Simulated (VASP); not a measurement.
# MoS2 in VASP: a series of runs

Runs on MoS2. Level: PBE+D3(BJ). Tasks: single point.

Everything below comes from runs of VASP 6.6.1. Logs are shortened: lines on timing, memory, paths and dates and some standing lists are left out, and cuts for length are marked.

## (1) The cell of the first run

The cell holds a slab with vacuum, 6 atoms: a = 3.154 Å, b = 3.154 Å, c = 23.770 Å, α = 90.00°, β = 90.00°, γ = 120.00°.

## (2) Single point, PBE+D3(BJ)

The input, INCAR:

```
  PREC = Accurate
  ENCUT = 400
  EDIFF = 1E-6
  ISMEAR = 0
  SIGMA = 0.05
  LREAL = F
  LASPH = T
  NELM = 120
  ALGO = Normal
  ISIF = 2
  LWAVE = F
  LCHARG = F
  LDIPOL = T
  IDIPOL = 3
  DIPOL = 0.5 0.5 0.401
  GGA = PE
  IVDW = 12
  NBANDS = 35
  GGA_COMPAT = F
  NELMDL = -8
```

The input, KPOINTS:

```
Automatic mesh
0
Gamma
  9 9 1
```

The input, POSCAR:

```
MoS2
1.0
    3.1540350539      0.0000000000      0.0000000000
   -1.5770175269      2.7314744811      0.0000000000
    0.0000000000      0.0000000000     23.7698275840
Mo S
2 4
Direct
    0.0000000000      0.0000000000      0.2552587676
    0.3333333333      0.6666666667      0.5465908679
    0.3333333333      0.6666666667      0.3212019004
    0.3333333333      0.6666666667      0.1893156349
    0.6666666667      1.3333333333      0.6125340006
    0.6666666667      1.3333333333      0.4806477351
```

Potentials or basis: VASP PAW PBE potentials, release 64 (Mo_sv, S).

Launch:

```sh
$ cat potpaw_PBE.64/Mo_sv/POTCAR potpaw_PBE.64/S/POTCAR > POTCAR
$ mpirun -np 1 vasp_std > vasp.out
```

OUTCAR:

```text
PREC = Accurate
   ENCUT = 400
   EDIFF = 1E-6
   ISMEAR = 0
   LREAL = F
   LASPH = T
   NELM = 120
   ISIF = 2
   GGA = PE
   IVDW = 12
   NELMDL = -8
 IVDW          = 12

 ion  position               nearest neighbor table
   1  0.000  0.000  0.255-   4 2.40   4 2.40   4 2.40   3 2.40   3 2.40   3 2.40
   2  0.333  0.667  0.547-   5 2.40   5 2.40   5 2.40   6 2.40   6 2.40   6 2.40
   3  0.333  0.667  0.321-   1 2.40   1 2.40   1 2.40
   4  0.333  0.667  0.189-   1 2.40   1 2.40   1 2.40
   5  0.667  0.333  0.613-   2 2.40   2 2.40   2 2.40
   6  0.667  0.333  0.481-   2 2.40   2 2.40   2 2.40

  LATTYP: Found a hexagonal cell.
 ALAT       =     3.1540350539
 C/A-ratio  =     7.5363232107

  Lattice vectors:

 A1 = (   3.1540350539,   0.0000000000,   0.0000000000)
 A2 = (  -1.5770175269,   2.7314744811,   0.0000000000)
 A3 = (   0.0000000000,   0.0000000000,  23.7698275840)

Analysis of symmetry for initial positions (statically):
=====================================================================
 Subroutine PRICEL returns:
 Original cell was already a primitive cell.

 Routine SETGRP: Setting up the symmetry group for a
 hexagonal supercell.

 Subroutine GETGRP returns: Found  6 space group operations
 (whereof  6 operations were pure point group operations)
 out of a pool of 24 trial point group operations.

The static configuration has the point symmetry C_3v.

Analysis of symmetry for dynamics (positions and initial velocities):
=====================================================================
 Subroutine PRICEL returns:
 Original cell was already a primitive cell.

 Routine SETGRP: Setting up the symmetry group for a
 hexagonal supercell.

 Subroutine GETGRP returns: Found  6 space group operations
 (whereof  6 operations were pure point group operations)
 out of a pool of 24 trial point group operations.

The dynamic configuration has the point symmetry C_3v.

 Subroutine INISYM returns: Found  6 space group operations
 (whereof  6 operations are pure point group operations),
 and found     1 'primitive' translations

----------------------------------------------------------------------------------------

                                     Primitive cell

  volume of cell :     204.7810

  direct lattice vectors                    reciprocal lattice vectors
     3.154035054  0.000000000  0.000000000     0.317054181  0.183051317  0.000000000
    -1.577017527  2.731474481  0.000000000     0.000000000  0.366102633  0.000000000
     0.000000000  0.000000000 23.769827584     0.000000000  0.000000000  0.042070141

  length of vectors
     3.154035054  3.154035054 23.769827584     0.366102633  0.366102633  0.042070141

  position of ions in fractional coordinates (direct lattice)
     0.000000000  0.000000000  0.255258768
     0.333333333  0.666666667  0.546590868
     0.333333333  0.666666667  0.321201900
     0.333333333  0.666666667  0.189315635
     0.666666667  0.333333333  0.612534001
     0.666666667  0.333333333  0.480647735

  ion indices of the primitive-cell ions
   primitive index   ion index
                 1           1
                 2           2
                 3           3
                 4           4
                 5           5
                 6           6

----------------------------------------------------------------------------------------

 KPOINTS: Automatic mesh

Automatic generation of k-mesh.
 Grid dimensions read from file:
 generate k-points for:    9    9    1

 Generating k-lattice:

  Cartesian coordinates                     Fractional coordinates (reciprocal lattice)
     0.035228242  0.020339035  0.000000000     0.111111111 -0.000000000  0.000000000
     0.000000000  0.040678070  0.000000000     0.000000000  0.111111111  0.000000000
     0.000000000  0.000000000  0.042070141     0.000000000  0.000000000  1.000000000

  Length of vectors
     0.040678070  0.040678070  0.042070141

  Shift w.r.t. Gamma in fractional coordinates (k-lattice)
     0.000000000  0.000000000  0.000000000

 Subroutine IBZKPT returns following result:
 ===========================================

 Found     12 irreducible k-points:

 Following reciprocal coordinates:
            Coordinates               Weight
  0.000000  0.000000  0.000000      1.000000
  0.111111  0.000000  0.000000      6.000000
  0.222222  0.000000  0.000000      6.000000
  0.333333  0.000000  0.000000      6.000000
  0.444444  0.000000  0.000000      6.000000
  0.111111  0.111111  0.000000      6.000000
  0.222222  0.111111  0.000000     12.000000
  0.333333  0.111111  0.000000     12.000000
  0.444444  0.111111  0.000000      6.000000
  0.222222  0.222222  0.000000      6.000000
  0.333333  0.222222  0.000000     12.000000
  0.333333  0.333333  0.000000      2.000000
   k-points           NKPTS =     12   k-points in BZ     NKDIM =     12   number of bands    NBANDS=     35
   number of dos      NEDOS =    301   number of ions     NIONS =      6
   total plane-waves  NPLWV =  92160
   dimension x,y,z NGX =    24 NGY =   24 NGZ =  160
   dimension x,y,z NGXF=    48 NGYF=   48 NGZF=  320
   ions per type =               2   4
   NGX,Y,Z   is equivalent  to a cutoff of  12.65, 12.65, 11.19 a.u.
   NGXF,Y,Z  is equivalent  to a cutoff of  25.30, 25.30, 22.38 a.u.
 SYSTEM =  unknown system
   PREC   = accura    normal or accurate (medium, high low for compatibility)
   ISTART =      0    job   : 0-new  1-cont  2-samecut
   ICHARG =      2    charge: 1-file 2-atom 10-const
   ISPIN  =      1    spin polarized calculation?
   LNONCOLLINEAR =      F non collinear calculations
   LSORBIT =      F    spin-orbit coupling
   LASPH  =      T    aspherical Exc in radial PAW
   ENCUT  =  400.0 eV  29.40 Ry    5.42 a.u.   5.14  5.14 38.76*2*pi/ulx,y,z
   NELM   =    120;   NELMIN=  2; NELMDL= -8     # of ELM steps
   EDIFF  = 0.1E-05   stopping-criterion for ELM
   LREAL  =      F    real-space projection
   EDIFFG = 0.1E-04   stopping-criterion for IOM
   NSW    =      0    number of steps for IOM
   IBRION =     -1    ionic relax: 0-MD 1-quasi-New 2-CG
   NFREE  =      0    steps in history (QN), initial steepest desc. (CG)
   ISIF   =      2    stress and relaxation
   ISYM   =      2    0-nonsym 1-usesym 2-fastsym
   POTIM  = 0.5000    time-step for ionic-motion
   TEBEG  =    0.0;   TEEND  =   0.0 temperature during run
   PSTRESS=    0.0 pullay stress
   NELECT =      52.0000    total number of electrons
   NUPDOWN=      -1.0000    fix difference up-down
   EMIN   =  10.00;   EMAX   =-10.00  energy-range for DOS
   EFERMI =   0.00;   METHOD = LEGACY
   ISMEAR =     0;   SIGMA  =   0.05  broadening in eV -4-tet -1-fermi 0-gaus
   EFERMI_NEDOS =   21; number of points for ismear=-14 and -15
   IALGO  =     38    algorithm
   IMIX   =      4    mixing-type and parameters
     AMIX     =   0.40;   BMIX     =  1.00
     AMIX_MAG =   1.60;   BMIX_MAG =  1.00
  volume/ion in A,a.u.               =      34.13       230.32
  Fermi-wavevector in a.u.,A,eV,Ry     =   1.036683  1.959047 14.622344  1.074712
  Thomas-Fermi vector in A             =   2.171085
   LORBIT       =      0    0 simple, 1 ext, 2 COOP (PROOUT), +10 PAW based schemes
   GGA     = PE    functional components
   LHFCALC =     F    Hartree Fock is set to
   AEXX    =    0.0000 exact exchange contribution
   IVDW    =    12    specifies the selected vdW correction
   LEPSILON=     F    determine dielectric tensor
   LRPA    =     F    only Hartree local field effects (RPA)
 non-spin polarized calculation
 Gauss-broadening in eV      SIGMA  =   0.05
  energy-cutoff  :      400.00
  volume of cell :      204.78
 maximum number of plane-waves:      3743
 NGX is ok and might be reduce to    24
   NGX = 11   NGY = 11   NGZ = 77

 dipolmoment           0.000000      0.000000      0.000215 electrons x Angstroem

 number of electron      51.9999997 magnetization

 dipolmoment           0.000000      0.000000     -0.000427 electrons x Angstroem

 Free energy of the ion-electron system (eV)
  ---------------------------------------------------
  ext. energy  EPLUGINS =         0.00000000
  ---------------------------------------------------
  free energy    TOTEN  =       -43.68214573 eV

  energy without entropy =      -43.68214573  energy(sigma->0) =      -43.68214573

 E-fermi :   1.2065     XC(G=0):  -6.1633

 val. band max:        0.8731531461   @ k =   0.0000   0.0000   0.0000
 cond. band min:       2.5367996030   @ k =   0.3333   0.3333   0.0000
 fundamental gap:      1.6636464569
 Fermi energy:         1.2064729670

 k-point     1 :       0.0000    0.0000    0.0000
  band No.  band energies     occupation
      1     -60.0740      2.00000
      2     -60.0654      2.00000
      3     -34.2373      2.00000
      4     -34.2285      2.00000
      5     -33.9984      2.00000
      6     -33.9984      2.00000
[... 27 lines left out ...]
     34       3.8396      0.00000
     35       6.1391      0.00000

 k-point     2 :       0.1111    0.0000    0.0000
  band No.  band energies     occupation
      1     -60.0691      2.00000
      2     -60.0605      2.00000
      3     -34.2277      2.00000
      4     -34.2190      2.00000
      5     -34.0470      2.00000
      6     -34.0384      2.00000
[... 27 lines left out ...]
     34       3.9130      0.00000
     35       6.4130      0.00000

 k-point     3 :       0.2222    0.0000    0.0000
  band No.  band energies     occupation
      1     -60.0566      2.00000
      2     -60.0480      2.00000
      3     -34.2034      2.00000
      4     -34.1947      2.00000
      5     -34.1693      2.00000
      6     -34.1607      2.00000
[... 27 lines left out ...]
     34       4.5022      0.00000
     35       7.1113      0.00000
[... 267 lines left out ...]
 k-point    11 :       0.3333    0.2222    0.0000
  band No.  band energies     occupation
      1     -60.0290      2.00000
      2     -60.0203      2.00000
      3     -34.3444      2.00000
      4     -34.3358      2.00000
      5     -34.1885      2.00000
      6     -34.1799      2.00000
[... 27 lines left out ...]
     34       5.5346      0.00000
     35       7.6764      0.00000

 k-point    12 :       0.3333    0.3333    0.0000
  band No.  band energies     occupation
      1     -60.0265      2.00000
      2     -60.0178      2.00000
      3     -34.3040      2.00000
      4     -34.2954      2.00000
      5     -34.2585      2.00000
      6     -34.2499      2.00000
[... 27 lines left out ...]
     34       5.7738      0.00000
     35       7.9041      0.00000

------------------------ aborting loop because EDIFF is reached ----------------------------------------

 vacuum level on the upper side and lower side of the slab       (xc-potential included)        -0.157        -0.148

 Edisp (eV)   -2.10251

 E8    (eV) :    -0.8798

  FORCE on cell =-STRESS in cart. coord.  units (eV):
  Direction    XX          YY          ZZ          XY          YZ          ZX
  --------------------------------------------------------------------------------------
  -------------------------------------------------------------------------------------
  Total      -0.41460    -0.41460    -0.92340    -0.00000    -0.00000    -0.00000
  in kB      -3.24376    -3.24376    -7.22457    -0.00000    -0.00000    -0.00000
  external pressure =       -4.57 kB  Pullay stress =        0.00 kB

 VOLUME and BASIS-vectors are now :
 -----------------------------------------------------------------------------
  energy-cutoff  :      400.00
  volume of cell :      204.78
      direct lattice vectors                 reciprocal lattice vectors
     3.154035054  0.000000000  0.000000000     0.317054181  0.183051317  0.000000000
    -1.577017527  2.731474481  0.000000000     0.000000000  0.366102633  0.000000000
     0.000000000  0.000000000 23.769827584     0.000000000  0.000000000  0.042070141

 POSITION                                       TOTAL-FORCE (eV/Angst)
 -----------------------------------------------------------------------------------
      0.00000      0.00000      6.06746         0.000000      0.000000      0.037490
     -0.00000      1.82098     12.99237        -0.000000     -0.000000     -0.035800
     -0.00000      1.82098      7.63491         0.000000     -0.000000      0.063060
     -0.00000      1.82098      4.50000        -0.000000      0.000000      0.015508
      1.57702      0.91049     14.55983         0.000000      0.000000     -0.016338
      1.57702      0.91049     11.42491         0.000000      0.000000     -0.063920
 -----------------------------------------------------------------------------------
    total drift:                                0.000000     -0.000000     -0.000732

  FREE ENERGIE OF THE ION-ELECTRON SYSTEM (eV)
  ---------------------------------------------------
  free  energy   TOTEN  =       -45.7846575032 eV

  energy  without entropy=      -45.7846575032  energy(sigma->0) =      -45.78465750

 vacuum level on the upper side and lower side of the slab         6.512         6.521
```

Run time: 2.7 min. Hardware: 1 thread of AMD EPYC 9R45 (Zen 5), shared host; peak memory 0.25 GiB.

Results:

```yaml
Free_energy: -45.7847 eV
Largest_force: 0.064 eV/Å
Band_gap_on_the_k_mesh: 1.66 eV, indirect (least direct gap 1.77 eV)
Dispersion_energy_per_atom: -0.350 eV
```

Forces on the atoms (eV/Å):
```
Mo   0.000  0.000  0.037
Mo   0.000  0.000 -0.036
S    0.000  0.000  0.063
S    0.000  0.000  0.016
S    0.000  0.000 -0.016
S    0.000  0.000 -0.064
```

## (3) Single point, PBE+D3(BJ)

The input, INCAR:

```
SYSTEM = MoS2
ALGO = Normal
DIPOL = 0.5 0.5 0.401
EDIFF = 1E-6
ENCUT = 400
GGA = PE
GGA_COMPAT = .FALSE.
IDIPOL = 3
ISIF = 2
ISMEAR = 0
IVDW = 12
LASPH = .TRUE.
LCHARG = .FALSE.
LDIPOL = .TRUE.
LREAL = .FALSE.
LWAVE = .FALSE.
NBANDS = 35
NELM = 120
NELMDL = -8
PREC = Accurate
SIGMA = 0.05
```

The input, KPOINTS:

```
k-points
0
G
  9 9 1
  0 0 0
```

POSCAR is that of step 2.

Potentials or basis: VASP PAW PBE potentials, release 64 (Mo_sv, S).

Launch:

```sh
$ cat potpaw_PBE.64/Mo_sv/POTCAR potpaw_PBE.64/S/POTCAR > POTCAR
$ mpirun -np 1 vasp_std > vasp.out
```

OUTCAR:

```text
SYSTEM = MoS2
   EDIFF = 1E-6
   ENCUT = 400
   GGA = PE
   ISIF = 2
   ISMEAR = 0
   IVDW = 12
   LASPH = .TRUE.
   LREAL = .FALSE.
   NELM = 120
   NELMDL = -8
   PREC = Accurate
 IVDW          = 12

 ion  position               nearest neighbor table
   1  0.000  0.000  0.255-   4 2.40   4 2.40   4 2.40   3 2.40   3 2.40   3 2.40
   2  0.333  0.667  0.547-   5 2.40   5 2.40   5 2.40   6 2.40   6 2.40   6 2.40
   3  0.333  0.667  0.321-   1 2.40   1 2.40   1 2.40
   4  0.333  0.667  0.189-   1 2.40   1 2.40   1 2.40
   5  0.667  0.333  0.613-   2 2.40   2 2.40   2 2.40
   6  0.667  0.333  0.481-   2 2.40   2 2.40   2 2.40

  LATTYP: Found a hexagonal cell.
 ALAT       =     3.1540350539
 C/A-ratio  =     7.5363232107

  Lattice vectors:

 A1 = (   3.1540350539,   0.0000000000,   0.0000000000)
 A2 = (  -1.5770175269,   2.7314744811,   0.0000000000)
 A3 = (   0.0000000000,   0.0000000000,  23.7698275840)

Analysis of symmetry for initial positions (statically):
=====================================================================
 Subroutine PRICEL returns:
 Original cell was already a primitive cell.

[... 177 lines left out ...]
  band No.  band energies     occupation
      1     -60.0740      2.00000
      2     -60.0654      2.00000
      3     -34.2373      2.00000
      4     -34.2285      2.00000
      5     -33.9984      2.00000
      6     -33.9984      2.00000
[... 445 lines left out ...]
     34       5.7738      0.00000
     35       7.9041      0.00000

------------------------ aborting loop because EDIFF is reached ----------------------------------------

 vacuum level on the upper side and lower side of the slab       (xc-potential included)        -0.157        -0.148

 Edisp (eV)   -2.10251

 E8    (eV) :    -0.8798

  FORCE on cell =-STRESS in cart. coord.  units (eV):
  Direction    XX          YY          ZZ          XY          YZ          ZX
  --------------------------------------------------------------------------------------
  -------------------------------------------------------------------------------------
  Total      -0.41460    -0.41460    -0.92340    -0.00000    -0.00000    -0.00000
  in kB      -3.24376    -3.24376    -7.22457    -0.00000    -0.00000    -0.00000
  external pressure =       -4.57 kB  Pullay stress =        0.00 kB

 VOLUME and BASIS-vectors are now :
 -----------------------------------------------------------------------------
  energy-cutoff  :      400.00
  volume of cell :      204.78
      direct lattice vectors                 reciprocal lattice vectors
     3.154035054  0.000000000  0.000000000     0.317054181  0.183051317  0.000000000
    -1.577017527  2.731474481  0.000000000     0.000000000  0.366102633  0.000000000
     0.000000000  0.000000000 23.769827584     0.000000000  0.000000000  0.042070141

 POSITION                                       TOTAL-FORCE (eV/Angst)
 -----------------------------------------------------------------------------------
      0.00000      0.00000      6.06746         0.000000      0.000000      0.037490
     -0.00000      1.82098     12.99237        -0.000000     -0.000000     -0.035800
     -0.00000      1.82098      7.63491         0.000000     -0.000000      0.063060
     -0.00000      1.82098      4.50000        -0.000000      0.000000      0.015508
      1.57702      0.91049     14.55983         0.000000      0.000000     -0.016338
      1.57702      0.91049     11.42491         0.000000      0.000000     -0.063920
 -----------------------------------------------------------------------------------
    total drift:                                0.000000     -0.000000     -0.000732

  FREE ENERGIE OF THE ION-ELECTRON SYSTEM (eV)
  ---------------------------------------------------
  free  energy   TOTEN  =       -45.7846575032 eV

  energy  without entropy=      -45.7846575032  energy(sigma->0) =      -45.78465750

 vacuum level on the upper side and lower side of the slab         6.512         6.521
```

OSZICAR:

```text
N       E                     dE             d eps       ncg     rms          rms(c)
DAV:   1     0.362584200082E+03    0.36258E+03   -0.25397E+04  1032   0.105E+03
DAV:   2    -0.237945737706E+02   -0.38638E+03   -0.37524E+03  1059   0.292E+02
DAV:   3    -0.460179911756E+02   -0.22223E+02   -0.21845E+02  1056   0.638E+01
[... 19 lines left out ...]
DAV:  23    -0.436821251528E+02   -0.54999E-04   -0.27313E-06   747   0.373E-03    0.152E-03
DAV:  24    -0.436821367091E+02   -0.11556E-04   -0.48888E-07   713   0.192E-03    0.130E-03
DAV:  25    -0.436821407370E+02   -0.40279E-05   -0.13363E-07   577   0.942E-04    0.646E-04
DAV:  26    -0.436821455080E+02   -0.47710E-05   -0.33618E-07   603   0.111E-03    0.429E-04
DAV:  27    -0.436821457274E+02   -0.21944E-06   -0.20211E-08   526   0.483E-04
   1 F= -.45784658E+02 E0= -.45784658E+02  d E =-.174381E-22
```

stdout:

```text
POSCAR found type information on POSCAR MoS
 POSCAR found :  2 types and       6 ions
 scaLAPACK will be used
 LDA part: xc-table for (Slater+PW92), standard interpolation
 POSCAR, INCAR and KPOINTS ok, starting setup
 FFT: planning ... GRIDC
 FFT: planning ... GRID_SOFT
 FFT: planning ... GRID
 WAVECAR not read
 entering main loop
```

It took 2.7 min on 1 thread of AMD EPYC 9R45 (Zen 5), shared host; peak memory 0.25 GiB.

What came out:

* Free energy: -45.7847 eV
* Largest force: 0.064 eV/Å
* Band gap on the k mesh: 1.66 eV, indirect (least direct gap 1.77 eV)
* Dispersion energy per atom: -0.350 eV

Forces in eV/Å, atoms in the order of the input:
```
Mo   0.000  0.000  0.037
Mo   0.000  0.000 -0.036
S    0.000  0.000  0.063
S    0.000  0.000  0.016
S    0.000  0.000 -0.016
S    0.000  0.000 -0.064
```
